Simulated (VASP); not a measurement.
Wanted: the native input for a VASP 6.6.1 run.

* Task: single point
* Functional: PBE
* Dispersion: D3(BJ)
* Potentials or basis: VASP PAW PBE potentials, release 64 (As)
* Cutoff: 400 eV
* k mesh: 12 × 12 × 1
* Occupations: gaussian, width 0.04 eV
* Spin: no spin polarisation
* Dipole correction: yes
* Further INCAR settings: ALGO = Normal; EDIFF = 1e-06; NBANDS = 12; NELMDL = -8

The structure of As lies in POSCAR:

```
As
1.0
    3.5708955055      0.0000000000      0.0000000000
   -1.7854477528      3.0924862220      0.0000000000
    0.0000000000      0.0000000000     32.3445944044
As
2
Direct
    0.6666666667      0.3333333333      0.7420282778
    0.0000000000      1.0000000000      0.7854267326
```

These files were run (other wordings do the same):

INCAR

```
PREC = Accurate
ENCUT = 400
EDIFF = 1E-6
ISMEAR = 0
SIGMA = 0.04
LREAL = F
LASPH = T
NELM = 120
ALGO = Normal
ISIF = 2
LWAVE = F
LCHARG = T
LDIPOL = T
IDIPOL = 3
DIPOL = 0.5 0.5 0.764
GGA = PE
IVDW = 12
LELF = T
LVHAR = T
LVACPOTAV = T
NBANDS = 12
GGA_COMPAT = F
NELMDL = -8
```

KPOINTS

```
Automatic mesh
0
Gamma
  12 12 1
```

Potentials or basis: VASP PAW PBE potentials, release 64 (As).

Command:

```console
$ cat potpaw_PBE.64/As/POTCAR > POTCAR
$ mpirun -np 1 vasp_std > vasp.out
```

It gave:

```yaml
Largest_force: 0.018 eV/Å
Band_gap_on_the_k_mesh: 1.53 eV (least direct gap 2.03 eV)
Dispersion_energy_per_atom: -0.212 eV
Ionisation_potential_of_the_upper_face: 5.25 eV
```

It took 75 s on 1 thread of Intel Xeon 8481C, with other jobs on the host, peak memory 0.35 GiB.
